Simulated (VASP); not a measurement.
# Ni2SeF2 in VASP: further runs

The runs below take Ni2SeF2 through single point, with PBE.

Everything below comes from runs of VASP 6.6.1. Logs are shortened: lines on timing, memory, paths and dates and some standing lists are left out, and cuts for length are marked.

## 1. The cell of the first run

It takes space group P6/mmm (No. 191, hexagonal). Conventional cell: a = 3.803 Å, b = 3.803 Å, c = 7.026 Å, α = 90.00°, β = 90.00°, γ = 120.00°. Within 2.9 Å of Ni (site symmetry -6m2) lie 3 Ni at 2.20 Å and 6 F at 2.64 Å. Se (site symmetry 6/mmm) has 2 F at 2.05 Å within 2.7 Å. Within 2.7 Å of F (site symmetry 6mm) lie 1 Se at 2.05 Å and 6 Ni at 2.64 Å.

The cell was generated, and may not be a known phase.

## 2. Single point, PBE, collinear spin, ferromagnetic start

Contents of INCAR:

```
PREC = Accurate
ENCUT = 600
EDIFF = 1E-6
ISMEAR = 0
SIGMA = 0.15
LREAL = False
LASPH = True
NELM = 200
ALGO = Normal
ISIF = 2
LWAVE = False
LCHARG = False
ISPIN = 2
MAGMOM = 2 2 0 0 0
LORBIT = 11
LMAXMIX = 4
GGA = PE
NBANDS = 32
GGA_COMPAT = False
```

Contents of KPOINTS:

```
Automatic mesh
0
Gamma
  4 4 2
```

Contents of POSCAR:

```
Ni2SeF2
1.0
    3.8034526222     -0.0000000031      0.0000000000
   -1.9017263084      3.2938865945      0.0000000000
    0.0000000000      0.0000000000      7.0257941003
Ni Se F
2 1 2
Direct
    0.3333333333      0.6666666667      0.5000000000
    0.6666666667      0.3333333333      0.5000000000
    0.0000000000      0.0000000000      0.0000000000
    0.0000000000      0.0000000000      0.2915373634
    0.0000000000      0.0000000000      0.7084626366
```

Potentials or basis: VASP PAW PBE potentials, release 64 (Ni, Se, F).

Started as:

```
cat potpaw_PBE.64/Ni/POTCAR potpaw_PBE.64/Se/POTCAR potpaw_PBE.64/F/POTCAR > POTCAR
mpirun -np 1 vasp_std > vasp.out
```

OUTCAR:

```text
PREC = Accurate
   ENCUT = 600
   EDIFF = 1E-6
   ISMEAR = 0
   LREAL = False
   LASPH = True
   NELM = 200
   ISIF = 2
   ISPIN = 2
   LORBIT = 11
   GGA = PE

 ion  position               nearest neighbor table
   1  0.333  0.667  0.500-   2 2.20   2 2.20   2 2.20
   2  0.667  0.333  0.500-   1 2.20   1 2.20   1 2.20
   3  0.000  0.000  0.000-   4 2.05   5 2.05
   4  0.000  0.000  0.292-   3 2.05
   5  0.000  0.000  0.708-   3 2.05

  LATTYP: Found a hexagonal cell.
 ALAT       =     3.8034526222
 C/A-ratio  =     1.8472148330

  Lattice vectors:

 A1 = (   3.8034526222,  -0.0000000031,   0.0000000000)
 A2 = (  -1.9017263084,   3.2938865945,   0.0000000000)
 A3 = (   0.0000000000,   0.0000000000,   7.0257941003)

Analysis of symmetry for initial positions (statically):
=====================================================================
 Subroutine PRICEL returns:
 Original cell was already a primitive cell.

 Routine SETGRP: Setting up the symmetry group for a
 hexagonal supercell.

 Subroutine GETGRP returns: Found 24 space group operations
 (whereof 24 operations were pure point group operations)
 out of a pool of 24 trial point group operations.

The static configuration has the point symmetry D_6h.

Analysis of symmetry for dynamics (positions and initial velocities):
=====================================================================
 Subroutine PRICEL returns:
 Original cell was already a primitive cell.

 Routine SETGRP: Setting up the symmetry group for a
 hexagonal supercell.

 Subroutine GETGRP returns: Found 24 space group operations
 (whereof 24 operations were pure point group operations)
 out of a pool of 24 trial point group operations.

The dynamic configuration has the point symmetry D_6h.

Analysis of structural, dynamic, and magnetic symmetry:
=====================================================================
 Subroutine PRICEL returns:
 Original cell was already a primitive cell.

 Routine SETGRP: Setting up the symmetry group for a
 hexagonal supercell.

 Subroutine GETGRP returns: Found 24 space group operations
 (whereof 24 operations were pure point group operations)
 out of a pool of 24 trial point group operations.

The overall configuration has the point symmetry D_6h.

 Subroutine INISYM returns: Found 24 space group operations
 (whereof 24 operations are pure point group operations),
 and found     1 'primitive' translations

----------------------------------------------------------------------------------------

                                     Primitive cell

  volume of cell :      88.0201

  direct lattice vectors                    reciprocal lattice vectors
     3.803452622 -0.000000003  0.000000000     0.262919011  0.151796361  0.000000000
    -1.901726308  3.293886594  0.000000000     0.000000000  0.303592723  0.000000000
     0.000000000  0.000000000  7.025794100     0.000000000  0.000000000  0.142332665

  length of vectors
     3.803452622  3.803452622  7.025794100     0.303592723  0.303592723  0.142332665

  position of ions in fractional coordinates (direct lattice)
     0.333333333  0.666666667  0.500000000
     0.666666667  0.333333333  0.500000000
     0.000000000  0.000000000  0.000000000
     0.000000000  0.000000000  0.291537363
     0.000000000  0.000000000  0.708462637

  ion indices of the primitive-cell ions
   primitive index   ion index
                 1           1
                 2           2
                 3           3
                 4           4
                 5           5

----------------------------------------------------------------------------------------

 KPOINTS: Automatic mesh

Automatic generation of k-mesh.
 Grid dimensions read from file:
 generate k-points for:    4    4    2

 Generating k-lattice:

  Cartesian coordinates                     Fractional coordinates (reciprocal lattice)
     0.065729753  0.037949090  0.000000000     0.250000000 -0.000000000  0.000000000
     0.000000000  0.075898181  0.000000000     0.000000000  0.250000000  0.000000000
     0.000000000  0.000000000  0.071166333     0.000000000  0.000000000  0.500000000

  Length of vectors
     0.075898181  0.075898181  0.071166333

  Shift w.r.t. Gamma in fractional coordinates (k-lattice)
     0.000000000  0.000000000  0.000000000

 Subroutine IBZKPT returns following result:
 ===========================================

 Found      8 irreducible k-points:

 Following reciprocal coordinates:
            Coordinates               Weight
  0.000000  0.000000  0.000000      1.000000
  0.250000 -0.000000  0.000000      6.000000
  0.500000 -0.000000  0.000000      3.000000
  0.250000  0.250000  0.000000      6.000000
  0.000000  0.000000  0.500000      1.000000
  0.250000 -0.000000  0.500000      6.000000
  0.500000 -0.000000  0.500000      3.000000
  0.250000  0.250000  0.500000      6.000000
   k-points           NKPTS =      8   k-points in BZ     NKDIM =      8   number of bands    NBANDS=     32
   number of dos      NEDOS =    301   number of ions     NIONS =      5
   total plane-waves  NPLWV =  50400
   dimension x,y,z NGX =    30 NGY =   30 NGZ =   56
   dimension x,y,z NGXF=    60 NGYF=   60 NGZF=  112
   ions per type =               2   1   2
   NGX,Y,Z   is equivalent  to a cutoff of  13.11, 13.11, 13.25 a.u.
   NGXF,Y,Z  is equivalent  to a cutoff of  26.23, 26.23, 26.50 a.u.
 SYSTEM =  unknown system
   PREC   = accura    normal or accurate (medium, high low for compatibility)
   ISTART =      0    job   : 0-new  1-cont  2-samecut
   ICHARG =      2    charge: 1-file 2-atom 10-const
   ISPIN  =      2    spin polarized calculation?
   LNONCOLLINEAR =      F non collinear calculations
   LSORBIT =      F    spin-orbit coupling
   LASPH  =      T    aspherical Exc in radial PAW
   ENCUT  =  600.0 eV  44.10 Ry    6.64 a.u.   7.60  7.60 14.03*2*pi/ulx,y,z
   NELM   =    200;   NELMIN=  2; NELMDL= -5     # of ELM steps
   EDIFF  = 0.1E-05   stopping-criterion for ELM
   LREAL  =      F    real-space projection
   EDIFFG = 0.1E-04   stopping-criterion for IOM
   NSW    =      0    number of steps for IOM
   IBRION =     -1    ionic relax: 0-MD 1-quasi-New 2-CG
   NFREE  =      0    steps in history (QN), initial steepest desc. (CG)
   ISIF   =      2    stress and relaxation
   ISYM   =      2    0-nonsym 1-usesym 2-fastsym
   POTIM  = 0.5000    time-step for ionic-motion
   TEBEG  =    0.0;   TEEND  =   0.0 temperature during run
   PSTRESS=    0.0 pullay stress
   NELECT =      40.0000    total number of electrons
   NUPDOWN=      -1.0000    fix difference up-down
   EMIN   =  10.00;   EMAX   =-10.00  energy-range for DOS
   EFERMI =   0.00;   METHOD = LEGACY
   ISMEAR =     0;   SIGMA  =   0.15  broadening in eV -4-tet -1-fermi 0-gaus
   EFERMI_NEDOS =   21; number of points for ismear=-14 and -15
   IALGO  =     38    algorithm
   IMIX   =      4    mixing-type and parameters
     AMIX     =   0.40;   BMIX     =  1.00
     AMIX_MAG =   1.60;   BMIX_MAG =  1.00
  volume/ion in A,a.u.               =      17.60       118.80
  Fermi-wavevector in a.u.,A,eV,Ry     =   1.258638  2.378481 21.553933  1.584169
  Thomas-Fermi vector in A             =   2.392238
   LORBIT       =     11    0 simple, 1 ext, 2 COOP (PROOUT), +10 PAW based schemes
   GGA     = PE    functional components
   LHFCALC =     F    Hartree Fock is set to
   AEXX    =    0.0000 exact exchange contribution
   IVDW    =     0    specifies the selected vdW correction
   LEPSILON=     F    determine dielectric tensor
   LRPA    =     F    only Hartree local field effects (RPA)
 spin polarized calculation
 Gauss-broadening in eV      SIGMA  =   0.15
  energy-cutoff  :      600.00
  volume of cell :       88.02
 maximum number of plane-waves:      2963
   NGX = 15   NGY = 15   NGZ = 29

 number of electron      39.9999967 magnetization       1.7262144

 Free energy of the ion-electron system (eV)
  ---------------------------------------------------
  ext. energy  EPLUGINS =         0.00000000
  ---------------------------------------------------
  free energy    TOTEN  =       -17.63028170 eV

  energy without entropy =      -17.57754893  energy(sigma->0) =      -17.60391531

 E-fermi :   2.2230     XC(G=0):  -9.2959

 val. band max:        2.1917022526   @ k =   0.0000   0.0000   0.5000
 cond. band min:       2.2273075991   @ k =   0.5000  -0.0000   0.5000
 fundamental gap:      0.0356053465
 Fermi energy:         2.2230056517

 spin component 1

 k-point     1 :       0.0000    0.0000    0.0000
  band No.  band energies     occupation
      1     -21.4124      1.00000
      2     -21.2674      1.00000
      3     -10.4947      1.00000
      4      -4.3250      1.00000
      5      -3.8431      1.00000
      6      -2.8020      1.00000
[... 269 lines left out ...]
     31      13.2930      0.00000
     32      16.2645      0.00000
 Fermi energy:         2.2230056517

 spin component 2

 k-point     1 :       0.0000    0.0000    0.0000
  band No.  band energies     occupation
      1     -21.4235      1.00000
      2     -21.2777      1.00000
      3     -10.5777      1.00000
      4      -4.3386      1.00000
      5      -3.8072      1.00000
      6      -2.7706      1.00000
[... 269 lines left out ...]
     31      13.2794      0.00000
     32      16.2996      0.00000

------------------------ aborting loop because EDIFF is reached ----------------------------------------

  FORCE on cell =-STRESS in cart. coord.  units (eV):
  Direction    XX          YY          ZZ          XY          YZ          ZX
  --------------------------------------------------------------------------------------
  -------------------------------------------------------------------------------------
  Total        0.0247336      0.0247336     -0.1074773      0.0000000      0.0000000      0.0000000
  in kB        0.4502107      0.4502107     -1.9563448      0.0000000      0.0000000      0.0000000
  external PRESSURE =      -0.3519745 kB  Pullay stress =       0.0000000 kB

 VOLUME and BASIS-vectors are now :
 -----------------------------------------------------------------------------
  energy-cutoff  :      600.00
  volume of cell :       88.02
      direct lattice vectors                 reciprocal lattice vectors
     3.803452622 -0.000000003  0.000000000     0.262919011  0.151796361  0.000000000
    -1.901726308  3.293886594  0.000000000     0.000000000  0.303592723  0.000000000
     0.000000000  0.000000000  7.025794100     0.000000000  0.000000000  0.142332665

 POSITION                                       TOTAL-FORCE (eV/Angst)
 -----------------------------------------------------------------------------------
      0.00000      2.19592      3.51290         0.000000      0.000000     -0.000000
      1.90173      1.09796      3.51290        -0.000000     -0.000000     -0.000000
      0.00000      0.00000      0.00000        -0.000000     -0.000000     -0.000000
      0.00000      0.00000      2.04828         0.000000     -0.000000      0.019238
      0.00000      0.00000      4.97751        -0.000000      0.000000     -0.019238
 -----------------------------------------------------------------------------------
    total drift:                                0.000000     -0.000000      0.000000

  FREE ENERGIE OF THE ION-ELECTRON SYSTEM (eV)
  ---------------------------------------------------
  free  energy   TOTEN  =       -17.6302816987 eV

  energy  without entropy=      -17.5775489252  energy(sigma->0) =      -17.60391531

 total charge

# of ion       s       p       d       tot
------------------------------------------
    1        0.467   0.223   8.399   9.089
    2        0.467   0.223   8.399   9.089
    3        1.556   1.898   0.059   3.513
    4        1.751   4.252   0.000   6.003
    5        1.751   4.252   0.000   6.003
--------------------------------------------------
tot          5.992  10.850  16.856  33.698

 magnetization (x)

# of ion       s       p       d       tot
------------------------------------------
    1       -0.016  -0.010   0.949   0.923
    2       -0.016  -0.010   0.949   0.923
    3       -0.002  -0.071  -0.000  -0.073
    4       -0.001  -0.004   0.000  -0.005
    5       -0.001  -0.004   0.000  -0.005
--------------------------------------------------
tot         -0.035  -0.099   1.898   1.764
```

It took 3 min on 1 thread of Intel Xeon 8481C, shared host; peak memory 0.27 GiB.

What came out:

* Free energy: -17.6303 eV
* Pressure: 0.0 GPa
* Largest force: 0.019 eV/Å
* Net moment: 1.73 μB per cell
* Site moments: Ni +0.92; Se -0.07; F -0.01 μB
* Valence electrons inside the program's atomic spheres: Ni 9.09; Se 3.51; F 6.00

Forces on the atoms (eV/Å):
```
Ni   0.000  0.000  0.000
Ni   0.000  0.000  0.000
Se   0.000  0.000  0.000
F    0.000  0.000  0.019
F    0.000  0.000 -0.019
```

Stress tensor (GPa, compression positive):
```
 0.05  0.00  0.00
 0.00  0.05  0.00
 0.00  0.00 -0.20
```

Levels at points of the mesh, in eV from the Fermi level:
Spin up:
| k point | band 18 | band 19 | band 20 | band 21 | band 22 | band 23 | band 24 | band 25 |
| --- | --- | --- | --- | --- | --- | --- | --- | --- |
| (0.00, 0.00, 0.00) | -0.92 | -0.92 | -0.70 | 0.58 | 0.58 | 1.38 | 4.67 | 6.16 |
| (0.50, 0.00, 0.00) | -0.88 | -0.79 | -0.79 | -0.06 | 1.60 | 1.67 | 3.00 | 6.24 |
| (0.00, 0.00, 0.50) | -0.95 | -0.95 | -0.70 | 0.58 | 0.58 | 2.87 | 2.97 | 7.67 |
| (0.50, 0.00, 0.50) | -0.88 | -0.79 | -0.79 | 0.00 | 0.63 | 1.59 | 3.76 | 6.15 |
Spin down:
| k point | band 15 | band 16 | band 17 | band 18 | band 19 | band 20 | band 21 | band 22 | band 23 | band 24 |
| --- | --- | --- | --- | --- | --- | --- | --- | --- | --- | --- |
| (0.00, 0.00, 0.00) | -1.09 | -1.09 | -0.99 | -0.03 | 0.27 | 0.27 | 0.49 | 0.49 | 1.35 | 4.66 |
| (0.50, 0.00, 0.00) | -1.18 | -0.43 | -0.19 | -0.16 | -0.10 | 0.19 | 0.35 | 1.78 | 2.04 | 2.98 |
| (0.00, 0.00, 0.50) | -1.23 | -1.02 | -1.02 | -0.03 | 0.16 | 0.16 | 0.56 | 0.56 | 2.84 | 2.97 |
| (0.50, 0.00, 0.50) | -1.06 | -0.45 | -0.18 | -0.10 | -0.08 | 0.19 | 0.35 | 0.67 | 2.04 | 3.78 |

Caveat: the k points lie up to 0.48 Å⁻¹ apart; semilocal functionals often make such compounds metallic where correlation or magnetic order opens a gap, which also shifts bond lengths. With open d or f shells a metallic result of PBE can be an artefact of self-interaction; +U or a hybrid may open a gap.

## 3. Single point, PBE, collinear spin, ferromagnetic start

This run uses another cell than the first one, of 19.96 Å³/atom.

Contents of INCAR:

```
PREC = Accurate ; ENCUT = 600
EDIFF = 1E-6 ; ISMEAR = 0
SIGMA = 0.15 ; LREAL = False
LASPH = True ; NELM = 200
ALGO = Normal ; ISIF = 2
LWAVE = False ; LCHARG = False
ISPIN = 2 ; MAGMOM = 2 2 0 0 0
LORBIT = 11 ; LMAXMIX = 4
GGA = PE ; NBANDS = 32
GGA_COMPAT = False
```

Contents of KPOINTS:

```
regular mesh
0
Gamma
  3 3 3
```

Contents of POSCAR:

```
Ni2SeF2
1.0
    4.1912873481      0.0000000000      0.0000000000
   -2.0956436741      3.6297613180      0.0000000000
    0.0000000000      0.0000000000      6.5604006166
Ni Se F
2 1 2
Direct
    0.3333333333      0.6666666667      0.1455894447
    0.6666666667      0.3333333333      0.1455894447
    0.0000000000      0.0000000000      0.1455275835
    0.0000000000      0.0000000000      0.4339814950
    0.0000000000      0.0000000000      0.8570797420
```

Potentials or basis: VASP PAW PBE potentials, release 64 (Ni, Se, F).

Started as:

```
cat potpaw_PBE.64/Ni/POTCAR potpaw_PBE.64/Se/POTCAR potpaw_PBE.64/F/POTCAR > POTCAR
mpirun -np 1 vasp_std > vasp.out
```

It took 64 s on 1 thread of Intel Xeon (Emerald Rapids), shared host; peak memory 0.31 GiB.

Results (log left out):

- Free energy: -20.1908 eV
- Pressure: 0.4 GPa
- Largest force: 0.051 eV/Å
- Net moment: 1.56 μB per cell
- Site moments: Ni +0.71; Se +0.04; F +0.02 μB
- Valence electrons inside the program's atomic spheres: Ni 9.21; Se 3.78; F 6.03

Forces in eV/Å, atoms in the order of the input:
```
Ni   0.000  0.000  0.000
Ni   0.000  0.000  0.000
Se   0.000  0.000 -0.001
F    0.000  0.000  0.051
F    0.000  0.000 -0.050
```

Stress tensor (GPa, compression positive):
```
0.09 0.00 0.00
0.00 0.09 0.00
0.00 0.00 0.92
```

Levels at points of the mesh, in eV from the Fermi level:
Spin up:
```tsv
k point	band 17	band 18	band 19	band 20	band 21	band 22	band 23	band 24	band 25	band 26
(0.00, 0.00, 0.00)	-1.03	-0.77	-0.77	0.60	1.64	1.64	1.93	4.19	4.19	7.08
```
Spin down:
| k point | band 16 | band 17 | band 18 | band 19 | band 20 | band 21 | band 22 | band 23 |
| --- | --- | --- | --- | --- | --- | --- | --- | --- |
| (0.00, 0.00, 0.00) | -0.60 | -0.35 | -0.35 | 0.13 | 0.72 | 2.01 | 2.23 | 2.23 |

Caveat: the k points lie up to 0.58 Å⁻¹ apart; semilocal functionals often make such compounds metallic where correlation or magnetic order opens a gap, which also shifts bond lengths.
